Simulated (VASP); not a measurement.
# Na in VASP: single point with PBE

Aim: the single point of Na with PBE.

Program: VASP 6.6.1. These are calculated values, not measurements. Logs are shortened: lines on timing, memory, paths and dates and some standing lists are left out, and cuts for length are marked.

### 1 The cell of the first run

The cell holds a sublattice, 3 atoms: a = 6.009 Å, b = 6.009 Å, c = 6.009 Å, α = 60.00°, β = 60.00°, γ = 60.00°.

### 2 Single point, PBE

Contents of INCAR:

```
  ALGO = Normal
  EDIFF = 1E-6
  ENCUT = 400
  GGA = PE
  GGA_COMPAT = False
  ISIF = 2
  ISMEAR = 0
  LASPH = True
  LCHARG = True
  LELF = True
  LREAL = False
  LVHAR = True
  LWAVE = False
  NBANDS = 18
  NELM = 120
  PREC = Accurate
  SIGMA = 0.1
```

Contents of KPOINTS:

```
k-points
0
Gamma
  6 6 6
```

Contents of POSCAR:

```
Na
1.0
    0.0000000000      4.2490661705      4.2490661705
    4.2490661705      0.0000000000      4.2490661705
    4.2490661705      4.2490661705      0.0000000000
Na
3
Direct
    0.2500000000      0.2500000000      0.2500000000
    0.7500000000      0.7500000000      0.7500000000
    0.5000000000      0.5000000000      0.5000000000
```

Potentials or basis: VASP PAW PBE potentials, release 64 (Na_pv).

Started as:

```console
$ cat potpaw_PBE.64/Na_pv/POTCAR > POTCAR
$ mpirun -np 1 vasp_std > vasp.out
```

OUTCAR:

```text
EDIFF = 1E-6
   ENCUT = 400
   GGA = PE
   ISIF = 2
   ISMEAR = 0
   LASPH = True
   LREAL = False
   NELM = 120
   PREC = Accurate

 ion  position               nearest neighbor table
   1  0.250  0.250  0.250-
   2  0.750  0.750  0.750-
   3  0.500  0.500  0.500-

  LATTYP: Found a face centered cubic cell.
 ALAT       =     8.4981323410

  Lattice vectors:

 A1 = (   0.0000000000,   4.2490661705,   4.2490661705)
 A2 = (   4.2490661705,   0.0000000000,   4.2490661705)
 A3 = (   4.2490661705,   4.2490661705,   0.0000000000)

Analysis of symmetry for initial positions (statically):
=====================================================================
 Subroutine PRICEL returns:
 Original cell was already a primitive cell.

 Routine SETGRP: Setting up the symmetry group for a
 face centered cubic supercell.

 Subroutine GETGRP returns: Found 48 space group operations
 (whereof 48 operations were pure point group operations)
 out of a pool of 48 trial point group operations.

The static configuration has the point symmetry O_h .

Analysis of symmetry for dynamics (positions and initial velocities):
=====================================================================
 Subroutine PRICEL returns:
 Original cell was already a primitive cell.

 Routine SETGRP: Setting up the symmetry group for a
 face centered cubic supercell.

 Subroutine GETGRP returns: Found 48 space group operations
 (whereof 48 operations were pure point group operations)
 out of a pool of 48 trial point group operations.

The dynamic configuration has the point symmetry O_h .

 Subroutine INISYM returns: Found 48 space group operations
 (whereof 48 operations are pure point group operations),
 and found     1 'primitive' translations

----------------------------------------------------------------------------------------

                                     Primitive cell

  volume of cell :     153.4301

  direct lattice vectors                    reciprocal lattice vectors
     0.000000000  4.249066170  4.249066170    -0.117672914  0.117672914  0.117672914
     4.249066170  0.000000000  4.249066170     0.117672914 -0.117672914  0.117672914
     4.249066170  4.249066170  0.000000000     0.117672914  0.117672914 -0.117672914

  length of vectors
     6.009087006  6.009087006  6.009087006     0.203815467  0.203815467  0.203815467

  position of ions in fractional coordinates (direct lattice)
     0.250000000  0.250000000  0.250000000
     0.750000000  0.750000000  0.750000000
     0.500000000  0.500000000  0.500000000

  ion indices of the primitive-cell ions
   primitive index   ion index
                 1           1
                 2           2
                 3           3

----------------------------------------------------------------------------------------

 KPOINTS: k-points

Automatic generation of k-mesh.
 Grid dimensions read from file:
 generate k-points for:    6    6    6

 Generating k-lattice:

  Cartesian coordinates                     Fractional coordinates (reciprocal lattice)
    -0.019612152  0.019612152  0.019612152     0.166666667  0.000000000  0.000000000
     0.019612152 -0.019612152  0.019612152     0.000000000  0.166666667  0.000000000
     0.019612152  0.019612152 -0.019612152     0.000000000  0.000000000  0.166666667

  Length of vectors
     0.033969244  0.033969244  0.033969244

  Shift w.r.t. Gamma in fractional coordinates (k-lattice)
     0.000000000  0.000000000  0.000000000

 Subroutine IBZKPT returns following result:
 ===========================================

 Found     16 irreducible k-points:

 Following reciprocal coordinates:
            Coordinates               Weight
  0.000000  0.000000  0.000000      1.000000
  0.166667  0.000000  0.000000      8.000000
  0.333333  0.000000  0.000000      8.000000
  0.500000  0.000000  0.000000      4.000000
  0.166667  0.166667  0.000000      6.000000
  0.333333  0.166667  0.000000     24.000000
[... 8 lines left out ...]
 -0.333333  0.333333  0.166667     24.000000
 -0.333333  0.500000  0.166667     12.000000
   k-points           NKPTS =     16   k-points in BZ     NKDIM =     16   number of bands    NBANDS=     18
   number of dos      NEDOS =    301   number of ions     NIONS =      3
   total plane-waves  NPLWV =  64000
   dimension x,y,z NGX =    40 NGY =   40 NGZ =   40
   dimension x,y,z NGXF=    80 NGYF=   80 NGZF=   80
   ions per type =               3
   NGX,Y,Z   is equivalent  to a cutoff of  11.07, 11.07, 11.07 a.u.
   NGXF,Y,Z  is equivalent  to a cutoff of  22.13, 22.13, 22.13 a.u.
 SYSTEM =  unknown system
   PREC   = accura    normal or accurate (medium, high low for compatibility)
   ISTART =      0    job   : 0-new  1-cont  2-samecut
   ICHARG =      2    charge: 1-file 2-atom 10-const
   ISPIN  =      1    spin polarized calculation?
   LNONCOLLINEAR =      F non collinear calculations
   LSORBIT =      F    spin-orbit coupling
   LASPH  =      T    aspherical Exc in radial PAW
   ENCUT  =  400.0 eV  29.40 Ry    5.42 a.u.   9.80  9.80  9.80*2*pi/ulx,y,z
   NELM   =    120;   NELMIN=  2; NELMDL= -5     # of ELM steps
   EDIFF  = 0.1E-05   stopping-criterion for ELM
   LREAL  =      F    real-space projection
   EDIFFG = 0.1E-04   stopping-criterion for IOM
   NSW    =      0    number of steps for IOM
   IBRION =     -1    ionic relax: 0-MD 1-quasi-New 2-CG
   NFREE  =      0    steps in history (QN), initial steepest desc. (CG)
   ISIF   =      2    stress and relaxation
   ISYM   =      2    0-nonsym 1-usesym 2-fastsym
   POTIM  = 0.5000    time-step for ionic-motion
   TEBEG  =    0.0;   TEEND  =   0.0 temperature during run
   PSTRESS=    0.0 pullay stress
   NELECT =      21.0000    total number of electrons
   NUPDOWN=      -1.0000    fix difference up-down
   EMIN   =  10.00;   EMAX   =-10.00  energy-range for DOS
   EFERMI =   0.00;   METHOD = LEGACY
   ISMEAR =     0;   SIGMA  =   0.10  broadening in eV -4-tet -1-fermi 0-gaus
   EFERMI_NEDOS =   21; number of points for ismear=-14 and -15
   IALGO  =     38    algorithm
   IMIX   =      4    mixing-type and parameters
     AMIX     =   0.40;   BMIX     =  1.00
     AMIX_MAG =   1.60;   BMIX_MAG =  1.00
  volume/ion in A,a.u.               =      51.14       345.13
  Fermi-wavevector in a.u.,A,eV,Ry     =   0.843680  1.594324  9.684572  0.711796
  Thomas-Fermi vector in A             =   1.958587
   LORBIT       =      0    0 simple, 1 ext, 2 COOP (PROOUT), +10 PAW based schemes
   GGA     = PE    functional components
   LHFCALC =     F    Hartree Fock is set to
   AEXX    =    0.0000 exact exchange contribution
   IVDW    =     0    specifies the selected vdW correction
   LEPSILON=     F    determine dielectric tensor
   LRPA    =     F    only Hartree local field effects (RPA)
 non-spin polarized calculation
 Gauss-broadening in eV      SIGMA  =   0.10
  energy-cutoff  :      400.00
  volume of cell :      153.43
 maximum number of plane-waves:      2798
   NGX = 19   NGY = 19   NGZ = 19

 number of electron      21.0000030 magnetization

 Free energy of the ion-electron system (eV)
  ---------------------------------------------------
  ext. energy  EPLUGINS =         0.00000000
  ---------------------------------------------------
  free energy    TOTEN  =        -3.48171794 eV

  energy without entropy =       -3.47606157  energy(sigma->0) =       -3.47888976

 E-fermi :  -0.4874     XC(G=0):  -5.6670

 val. band max:       -0.6358999381   @ k =  -0.3333   0.1667   0.0000
 cond. band min:      -0.4567397261   @ k =  -0.3333   0.3333   0.0000
 fundamental gap:      0.1791602120
 Fermi energy:        -0.4874297329

 k-point     1 :       0.0000    0.0000    0.0000
  band No.  band energies     occupation
      1     -25.7139      2.00000
      2     -25.7139      2.00000
      3     -25.7139      2.00000
      4     -25.7113      2.00000
      5     -25.7113      2.00000
      6     -25.7113      2.00000
[... 10 lines left out ...]
     17       3.8448      0.00000
     18       4.3332      0.00000

 k-point     2 :       0.1667    0.0000    0.0000
  band No.  band energies     occupation
      1     -25.7143      2.00000
      2     -25.7139      2.00000
      3     -25.7139      2.00000
      4     -25.7115      2.00000
      5     -25.7115      2.00000
      6     -25.7111      2.00000
[... 10 lines left out ...]
     17       3.9571      0.00000
     18       3.9571      0.00000

 k-point     3 :       0.3333    0.0000    0.0000
  band No.  band energies     occupation
      1     -25.7140      2.00000
      2     -25.7139      2.00000
      3     -25.7138      2.00000
      4     -25.7119      2.00000
      5     -25.7119      2.00000
      6     -25.7112      2.00000
[... 10 lines left out ...]
     17       3.8426      0.00000
     18       4.8011      0.00000

 k-point     4 :       0.5000    0.0000    0.0000
  band No.  band energies     occupation
      1     -25.7137      2.00000
      2     -25.7137      2.00000
      3     -25.7130      2.00000
      4     -25.7123      2.00000
      5     -25.7122      2.00000
      6     -25.7122      2.00000
[... 207 lines left out ...]
      4     -25.7116      2.00000
      5     -25.7109      2.00000
      6     -25.7101      2.00000
[... 10 lines left out ...]
     17       5.2358      0.00000
     18       5.5991      0.00000

 k-point    15 :      -0.3333    0.3333    0.1667
  band No.  band energies     occupation
      1     -25.7160      2.00000
      2     -25.7146      2.00000
      3     -25.7132      2.00000
      4     -25.7129      2.00000
      5     -25.7102      2.00000
      6     -25.7101      2.00000
[... 10 lines left out ...]
     17       4.4493      0.00000
     18       5.3924      0.00000

 k-point    16 :      -0.3333    0.5000    0.1667
  band No.  band energies     occupation
      1     -25.7164      2.00000
      2     -25.7147      2.00000
      3     -25.7147      2.00000
      4     -25.7116      2.00000
      5     -25.7099      2.00000
      6     -25.7097      2.00000
[... 10 lines left out ...]
     17       4.7708      0.00000
     18       6.5766      0.00000

------------------------ aborting loop because EDIFF is reached ----------------------------------------

  FORCE on cell =-STRESS in cart. coord.  units (eV):
  Direction    XX          YY          ZZ          XY          YZ          ZX
  --------------------------------------------------------------------------------------
  -------------------------------------------------------------------------------------
  Total       -0.7558948     -0.7558948     -0.7558948      0.0000000      0.0000000     -0.0000000
  in kB       -7.8933519     -7.8933519     -7.8933519      0.0000000      0.0000000     -0.0000000
  external PRESSURE =      -7.8933519 kB  Pullay stress =       0.0000000 kB

 VOLUME and BASIS-vectors are now :
 -----------------------------------------------------------------------------
  energy-cutoff  :      400.00
  volume of cell :      153.43
      direct lattice vectors                 reciprocal lattice vectors
     0.000000000  4.249066170  4.249066170    -0.117672914  0.117672914  0.117672914
     4.249066170  0.000000000  4.249066170     0.117672914 -0.117672914  0.117672914
     4.249066170  4.249066170  0.000000000     0.117672914  0.117672914 -0.117672914

 POSITION                                       TOTAL-FORCE (eV/Angst)
 -----------------------------------------------------------------------------------
      2.12453      2.12453      2.12453        -0.000000     -0.000000     -0.000000
      6.37360      6.37360      6.37360         0.000000      0.000000      0.000000
      4.24907      4.24907      4.24907         0.000000      0.000000      0.000000
 -----------------------------------------------------------------------------------
    total drift:                               -0.000000     -0.000000      0.000000

  FREE ENERGIE OF THE ION-ELECTRON SYSTEM (eV)
  ---------------------------------------------------
  free  energy   TOTEN  =        -3.4817179449 eV

  energy  without entropy=       -3.4760615655  energy(sigma->0) =       -3.47888976
```

Run time: 20 s. Hardware: 1 thread of Intel Xeon Platinum 8488C (Sapphire Rapids), shared host; peak memory 0.22 GiB.

Results:

- Free energy: -3.4817 eV
- Pressure: -0.8 GPa
- Band gap on the k mesh: zero (an odd number of electrons rules out a gap without spin polarisation)

Levels at points of the mesh, in eV from the Fermi level:
```
           k point  band 8  band 9  band 10  band 11  band 12  band 13
(0.00, 0.00, 0.00)  -25.16  -25.16    -2.67     3.11     3.11     3.11
(0.50, 0.00, 0.00)  -25.16  -25.16    -1.28    -0.89     2.51     2.51
(0.50, 0.50, 0.00)  -25.16  -25.16    -0.65    -0.55     1.30     1.30
```

The gap in the log of VASP goes by the Fermi energy; the results here count the filled bands.